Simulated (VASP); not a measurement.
**Te2Mo: single point with PBE+D3(BJ)**

The system is Te2Mo, a slab with vacuum.

```
Mo Te
1.0
     3.43500    0.00000    0.00000
    -1.71750    2.97480    0.00000
     0.00000    0.00000   32.00000
Mo Te
1 2
Direct
  0.00000 0.00000 0.50000
  0.33333 0.66667 0.55677
  0.33333 0.66667 0.44323
```

- Program: VASP 6.6.1
- Task: single point
- Functional: PBE
- Dispersion: D3(BJ)
- Potentials or basis: VASP PAW PBE potentials, release 64 (Mo_sv, Te)
- Cutoff: 400 eV
- k mesh: 9 × 9 × 1
- Occupations: gaussian, width 0.02 eV
- Spin: no spin polarisation
- Dipole correction: yes
- Further INCAR settings: ALGO = Normal; EDIFF = 1e-06; NBANDS = 20; NELMDL = -8

| Property | Result |
| --- | --- |
| Largest force | 0.407 eV/Å |
| Band gap on the k mesh | 1.31 eV, indirect (least direct gap 1.34 eV) |
| Dispersion energy per atom | -0.417 eV |

Forces on the atoms (eV/Å):
```
Mo   0.000  0.000  0.000
Te   0.000  0.000  0.407
Te   0.000  0.000 -0.407
```

Levels at points of the mesh, in eV from the valence-band top:
```tsv
k point	band 9	band 10	band 11	band 12	band 13	band 14	band 15	band 16	band 17	band 18
(0.00, 0.00, 0.00)	-1.57	-1.57	-0.76	-0.76	-0.73	3.47	3.47	3.77	3.77	4.13
```

Run time: 49 s on 1 thread of Intel(R) Xeon(R) 6975P-C (Granite Rapids), on a shared host, peak memory 0.36 GiB.

Caveat: spin-orbit coupling is left out, which moves the levels of the heavy elements.
